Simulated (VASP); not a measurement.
# AlHBr3 in VASP: single point with PBE+D3(BJ)

Aim: the single point of AlHBr3 with PBE+D3(BJ).

Program: VASP 6.6.1. These are calculated values, not measurements. Logs are shortened: lines on timing, memory, paths and dates and some standing lists are left out, and cuts for length are marked.

### 1 The cell of the first run

The typed cell holds 10 atoms: a = 6.511 Å, b = 6.511 Å, c = 7.502 Å, α = 90.00°, β = 90.00°, γ = 60.00°.

### 2 Single point, PBE+D3(BJ)

Input file INCAR:

```
PREC = Accurate
ENCUT = 520
EDIFF = 1E-7
ISMEAR = -4
SIGMA = 0.1
LREAL = F
LASPH = T
NELM = 60
ALGO = Normal
ISIF = 2
LWAVE = F
LCHARG = F
GGA = PE
IVDW = 12
NBANDS = 36
NELECT = 49.0
```

Input file KPOINTS:

```
regular mesh
0
Gamma
  3 3 3
```

Input file POSCAR:

```
AlHBr3
1.0
    3.2554590000      5.6386170000      0.0000000000
   -3.2554590000      5.6386170000      0.0000000000
    0.0000000000      0.0000000000      7.5016260000
Br Al H
6 2 2
Direct
    0.6911800000      0.9425900000      0.0000000000
    0.0574100000      0.6337700000      0.5000000000
    0.3662300000      0.6911800000      0.0000000000
    0.3088200000      0.0574100000      0.5000000000
    0.9425900000      0.3662300000      0.0000000000
    0.6337700000      0.3088200000      0.5000000000
    0.6667000000      0.6666000000      0.0840000000
    0.3334000000      0.3333000000      0.5840000000
    0.6667000000      0.6666000000      0.2320000000
    0.3334000000      0.3333000000      0.7320000000
```

Potentials or basis: VASP PAW PBE potentials, release 64 (Br, Al, H).

Started as:

```bash
cat potpaw_PBE.64/Br/POTCAR potpaw_PBE.64/Al/POTCAR potpaw_PBE.64/H/POTCAR > POTCAR
mpirun -np 1 vasp_std > vasp.out
```

OUTCAR:

```text
PREC = Accurate
   ENCUT = 520
   EDIFF = 1E-7
   ISMEAR = -4
   LREAL = F
   LASPH = T
   NELM = 60
   ISIF = 2
   GGA = PE
   IVDW = 12
   NELECT = 49.0
 IVDW          = 12

 ion  position               nearest neighbor table
   1  0.691  0.943  0.000-   7 1.98
   2  0.057  0.634  0.500-   8 1.98
   3  0.366  0.691  0.000-   7 1.98
   4  0.309  0.057  0.500-   8 1.98
   5  0.943  0.366  0.000-   7 1.98
   6  0.634  0.309  0.500-   8 1.98
   7  0.667  0.667  0.084-   9 1.11   5 1.98   3 1.98   1 1.98
   8  0.333  0.333  0.584-  10 1.11   6 1.98   4 1.98   2 1.98
   9  0.667  0.667  0.232-   7 1.11
  10  0.333  0.333  0.732-   8 1.11

  LATTYP: Found a hexagonal cell.
 ALAT       =     6.5109150642
 C/A-ratio  =     1.1521615512

  Lattice vectors:

 A1 = (   3.2554590000,  -5.6386170000,   0.0000000000)
 A2 = (   3.2554590000,   5.6386170000,   0.0000000000)
 A3 = (   0.0000000000,   0.0000000000,   7.5016260000)

Analysis of symmetry for initial positions (statically):
=====================================================================
 Subroutine PRICEL returns:
 Original cell was already a primitive cell.

 Routine SETGRP: Setting up the symmetry group for a
 hexagonal supercell.

 Subroutine GETGRP returns: Found  1 space group operations
 (whereof  1 operations were pure point group operations)
 out of a pool of 24 trial point group operations.

The static configuration has the point symmetry C_1 .

Analysis of symmetry for dynamics (positions and initial velocities):
=====================================================================
 Subroutine PRICEL returns:
 Original cell was already a primitive cell.

 Routine SETGRP: Setting up the symmetry group for a
 hexagonal supercell.

 Subroutine GETGRP returns: Found  1 space group operations
 (whereof  1 operations were pure point group operations)
 out of a pool of 24 trial point group operations.

The dynamic configuration has the point symmetry C_1 .

 Subroutine INISYM returns: Found  1 space group operations
 (whereof  1 operations are pure point group operations),
 and found     1 'primitive' translations

----------------------------------------------------------------------------------------

                                     Primitive cell

  volume of cell :     275.4040

  direct lattice vectors                    reciprocal lattice vectors
     3.255459000  5.638617000  0.000000000     0.153588173  0.088674226  0.000000000
    -3.255459000  5.638617000  0.000000000    -0.153588173  0.088674226  0.000000000
     0.000000000  0.000000000  7.501626000     0.000000000  0.000000000  0.133304433

  length of vectors
     6.510915064  6.510915064  7.501626000     0.177348373  0.177348373  0.133304433

  position of ions in fractional coordinates (direct lattice)
     0.691180000  0.942590000  0.000000000
     0.057410000  0.633770000  0.500000000
     0.366230000  0.691180000  0.000000000
     0.308820000  0.057410000  0.500000000
     0.942590000  0.366230000  0.000000000
     0.633770000  0.308820000  0.500000000
     0.666700000  0.666600000  0.084000000
     0.333400000  0.333300000  0.584000000
     0.666700000  0.666600000  0.232000000
     0.333400000  0.333300000  0.732000000

  ion indices of the primitive-cell ions
   primitive index   ion index
                 1           1
                 2           2
                 3           3
                 4           4
                 5           5
                 6           6
                 7           7
                 8           8
                 9           9
                10          10

----------------------------------------------------------------------------------------

 KPOINTS: regular mesh

Automatic generation of k-mesh.
 Grid dimensions read from file:
 generate k-points for:    3    3    3

 Generating k-lattice:

  Cartesian coordinates                     Fractional coordinates (reciprocal lattice)
     0.051196058  0.029558075  0.000000000     0.333333333  0.000000000  0.000000000
    -0.051196058  0.029558075  0.000000000     0.000000000  0.333333333  0.000000000
     0.000000000  0.000000000  0.044434811     0.000000000  0.000000000  0.333333333

  Length of vectors
     0.059116124  0.059116124  0.044434811

  Shift w.r.t. Gamma in fractional coordinates (k-lattice)
     0.000000000  0.000000000  0.000000000

 TETIRR: Found     78 inequivalent tetrahedra from      162

 Subroutine IBZKPT returns following result:
 ===========================================

 Found     14 irreducible k-points:

 Following reciprocal coordinates:
            Coordinates               Weight
  0.000000  0.000000  0.000000      1.000000
  0.333333  0.000000  0.000000      2.000000
  0.333333  0.333333  0.000000      2.000000
  0.000000  0.333333  0.000000      2.000000
 -0.333333  0.333333  0.000000      2.000000
  0.000000  0.000000  0.333333      2.000000
  0.333333  0.000000  0.333333      2.000000
  0.333333  0.333333  0.333333      2.000000
  0.000000  0.333333  0.333333      2.000000
 -0.333333  0.000000  0.333333      2.000000
 -0.333333 -0.333333  0.333333      2.000000
  0.000000 -0.333333  0.333333      2.000000
 -0.333333  0.333333  0.333333      2.000000
  0.333333 -0.333333  0.333333      2.000000
   k-points           NKPTS =     14   k-points in BZ     NKDIM =     14   number of bands    NBANDS=     36
   number of dos      NEDOS =    301   number of ions     NIONS =     10
   total plane-waves  NPLWV = 129024
   dimension x,y,z NGX =    48 NGY =   48 NGZ =   56
   dimension x,y,z NGXF=    96 NGYF=   96 NGZF=  112
   ions per type =               6   2   2
   NGX,Y,Z   is equivalent  to a cutoff of  12.26, 12.26, 12.41 a.u.
   NGXF,Y,Z  is equivalent  to a cutoff of  24.51, 24.51, 24.82 a.u.
 SYSTEM =  unknown system
   PREC   = accura    normal or accurate (medium, high low for compatibility)
   ISTART =      0    job   : 0-new  1-cont  2-samecut
   ICHARG =      2    charge: 1-file 2-atom 10-const
   ISPIN  =      1    spin polarized calculation?
   LNONCOLLINEAR =      F non collinear calculations
   LSORBIT =      F    spin-orbit coupling
   LASPH  =      T    aspherical Exc in radial PAW
   ENCUT  =  520.0 eV  38.22 Ry    6.18 a.u.  12.11 12.11 13.95*2*pi/ulx,y,z
   NELM   =     60;   NELMIN=  2; NELMDL= -5     # of ELM steps
   EDIFF  = 0.1E-06   stopping-criterion for ELM
   LREAL  =      F    real-space projection
   EDIFFG = 0.1E-05   stopping-criterion for IOM
   NSW    =      0    number of steps for IOM
   IBRION =     -1    ionic relax: 0-MD 1-quasi-New 2-CG
   NFREE  =      0    steps in history (QN), initial steepest desc. (CG)
   ISIF   =      2    stress and relaxation
   ISYM   =      2    0-nonsym 1-usesym 2-fastsym
   POTIM  = 0.5000    time-step for ionic-motion
   TEBEG  =    0.0;   TEEND  =   0.0 temperature during run
   PSTRESS=    0.0 pullay stress
   NELECT =      49.0000    total number of electrons
   NUPDOWN=      -1.0000    fix difference up-down
   EMIN   =  10.00;   EMAX   =-10.00  energy-range for DOS
   EFERMI =   0.00;   METHOD = LEGACY
   ISMEAR =    -4;   SIGMA  =   0.10  broadening in eV -4-tet -1-fermi 0-gaus
   EFERMI_NEDOS =   21; number of points for ismear=-14 and -15
   IALGO  =     38    algorithm
   IMIX   =      4    mixing-type and parameters
     AMIX     =   0.40;   BMIX     =  1.00
     AMIX_MAG =   1.60;   BMIX_MAG =  1.00
  volume/ion in A,a.u.               =      27.54       185.85
  Fermi-wavevector in a.u.,A,eV,Ry     =   0.920768  1.739999 11.535200  0.847813
  Thomas-Fermi vector in A             =   2.046110
   LORBIT       =      0    0 simple, 1 ext, 2 COOP (PROOUT), +10 PAW based schemes
   GGA     = PE    functional components
   LHFCALC =     F    Hartree Fock is set to
   AEXX    =    0.0000 exact exchange contribution
   IVDW    =    12    specifies the selected vdW correction
   LEPSILON=     F    determine dielectric tensor
   LRPA    =     F    only Hartree local field effects (RPA)
 non-spin polarized calculation
 Fermi weights with tetrahedron method witout Bloechl corrections
  energy-cutoff  :      520.00
  volume of cell :      275.40
 maximum number of plane-waves:      7437
   NGX = 25   NGY = 25   NGZ = 27

 number of electron      48.9999992 magnetization

 Free energy of the ion-electron system (eV)
  ---------------------------------------------------
  ext. energy  EPLUGINS =         0.00000000
  ---------------------------------------------------
  free energy    TOTEN  =       -14.03071996 eV

  energy without entropy =      -14.03071996  energy(sigma->0) =      -14.03071996

 E-fermi :  -1.3537     XC(G=0):  -7.2940

 val. band max:       -1.3537460385   @ k =   0.3333  -0.3333   0.3333
 cond. band min:      -1.3494391312   @ k =   0.3333   0.0000   0.0000
 fundamental gap:      0.0043069074
 Fermi energy:        -1.3537329097

 k-point     1 :       0.0000    0.0000    0.0000
  band No.  band energies     occupation
      1     -15.8030      2.00000
      2     -15.6744      2.00000
      3     -14.7667      2.00000
      4     -14.7664      2.00000
      5     -14.7579      2.00000
      6     -14.7576      2.00000
[... 28 lines left out ...]
     35       8.2973      0.00000
     36       8.3439      0.00000

 k-point     2 :       0.3333    0.0000    0.0000
  band No.  band energies     occupation
      1     -15.7196      2.00000
      2     -15.6406      2.00000
      3     -14.8490      2.00000
      4     -14.8115      2.00000
      5     -14.7987      2.00000
      6     -14.7575      2.00000
[... 28 lines left out ...]
     35       7.8403      0.00000
     36       8.0920      0.00000

 k-point     3 :       0.3333    0.3333    0.0000
  band No.  band energies     occupation
      1     -15.7196      2.00000
      2     -15.6406      2.00000
      3     -14.8487      2.00000
      4     -14.8112      2.00000
      5     -14.7990      2.00000
      6     -14.7577      2.00000
[... 28 lines left out ...]
     35       7.8401      0.00000
     36       8.0922      0.00000

 k-point     4 :       0.0000    0.3333    0.0000
  band No.  band energies     occupation
      1     -15.7196      2.00000
      2     -15.6406      2.00000
      3     -14.8487      2.00000
      4     -14.8114      2.00000
      5     -14.7988      2.00000
      6     -14.7577      2.00000
[... 28 lines left out ...]
     35       7.8401      0.00000
     36       8.0922      0.00000

 k-point     5 :      -0.3333    0.3333    0.0000
  band No.  band energies     occupation
      1     -15.6476      2.00000
      2     -15.6476      2.00000
      3     -14.8891      2.00000
      4     -14.8164      2.00000
      5     -14.8010      2.00000
      6     -14.8010      2.00000
[... 265 lines left out ...]
 k-point    12 :       0.0000   -0.3333    0.3333
  band No.  band energies     occupation
      1     -15.6994      2.00000
      2     -15.6598      2.00000
      3     -14.8401      2.00000
      4     -14.8208      2.00000
      5     -14.7897      2.00000
      6     -14.7685      2.00000
[... 28 lines left out ...]
     35       7.7252      0.00000
     36       8.2363      0.00000

 k-point    13 :      -0.3333    0.3333    0.3333
  band No.  band energies     occupation
      1     -15.6464      2.00000
      2     -15.6462      2.00000
      3     -14.8711      2.00000
      4     -14.8348      2.00000
      5     -14.8031      2.00000
      6     -14.8027      2.00000
[... 28 lines left out ...]
     35       7.6847      0.00000
     36       7.9957      0.00000

 k-point    14 :       0.3333   -0.3333    0.3333
  band No.  band energies     occupation
      1     -15.6465      2.00000
      2     -15.6462      2.00000
      3     -14.8711      2.00000
      4     -14.8348      2.00000
      5     -14.8031      2.00000
      6     -14.8026      2.00000
[... 28 lines left out ...]
     35       7.6847      0.00000
     36       7.9939      0.00000

------------------------ aborting loop because EDIFF is reached ----------------------------------------

 Edisp (eV)   -1.65297

 E8    (eV) :    -0.6456

  FORCE on cell =-STRESS in cart. coord.  units (eV):
  Direction    XX          YY          ZZ          XY          YZ          ZX
  --------------------------------------------------------------------------------------
  -------------------------------------------------------------------------------------
  Total      33.89921    33.88905    40.58042     0.01937    -0.00328    -0.01723
  in kB     197.21044   197.15133   236.07874     0.11267    -0.01908    -0.10025
  external pressure =      210.15 kB  Pullay stress =        0.00 kB

 VOLUME and BASIS-vectors are now :
 -----------------------------------------------------------------------------
  energy-cutoff  :      520.00
  volume of cell :      275.40
      direct lattice vectors                 reciprocal lattice vectors
     3.255459000  5.638617000  0.000000000     0.153588173  0.088674226  0.000000000
    -3.255459000  5.638617000  0.000000000    -0.153588173  0.088674226  0.000000000
     0.000000000  0.000000000  7.501626000     0.000000000  0.000000000  0.133304433

 POSITION                                       TOTAL-FORCE (eV/Angst)
 -----------------------------------------------------------------------------------
     -0.81845      9.21220      0.00000        -3.265016      6.638896     -2.272223
     -1.87632      3.89730      3.75081        -7.382223      0.491909     -2.271485
     -1.05786      5.96233      0.00000        -4.124339     -6.153650     -2.274868
      0.81845      2.06503      3.75081         3.267360     -6.648473     -2.274150
      1.87632      7.37993      0.00000         7.402310     -0.493118     -2.278858
      1.05786      5.31490      3.75081         4.128407      6.163796     -2.279288
      0.00033      7.51797      0.63014        -0.012595      0.007736    -11.627938
      0.00033      3.75927      4.38095        -0.012869     -0.007150    -11.628822
      0.00033      7.51797      1.74038        -0.000596     -0.000030     18.453947
      0.00033      3.75927      5.49119        -0.000439      0.000085     18.453685
 -----------------------------------------------------------------------------------
    total drift:                                0.000021      0.000003     -0.000599

  FREE ENERGIE OF THE ION-ELECTRON SYSTEM (eV)
  ---------------------------------------------------
  free  energy   TOTEN  =       -15.6836891117 eV

  energy  without entropy=      -15.6836891117  energy(sigma->0) =      -15.68368911
```

Run time: 4.2 min. Hardware: 1 thread of Intel Xeon Platinum 8259CL at 2.50GHz (Skylake/Cascade Lake), shared host; peak memory 0.39 GiB.

Results:

- Free energy: -15.6837 eV
- Largest force: 18.454 eV/Å
- Dispersion energy per atom: -0.165 eV

Forces on the atoms (eV/Å):
```
Br   -3.265   6.639  -2.272
Br   -7.382   0.492  -2.271
Br   -4.124  -6.154  -2.275
Br    3.267  -6.648  -2.274
Br    7.402  -0.493  -2.279
Br    4.128   6.164  -2.279
Al   -0.013   0.008 -11.628
Al   -0.013  -0.007 -11.629
H    -0.001   0.000  18.454
H     0.000   0.000  18.454
```

Caveat: the k points lie up to 0.37 Å⁻¹ apart, too coarse for converged energies and pressures of a metal; the cell carries a net charge on a neutralising background, which shifts energy and pressure; the cell is charged against a uniform background, so pressure and absolute levels hang on convention; three body term missing; an odd number of electrons without spin polarisation forces a metal; a magnetic or distorted state may lie lower; tetrahedron occupations give inexact forces and stress in metals.
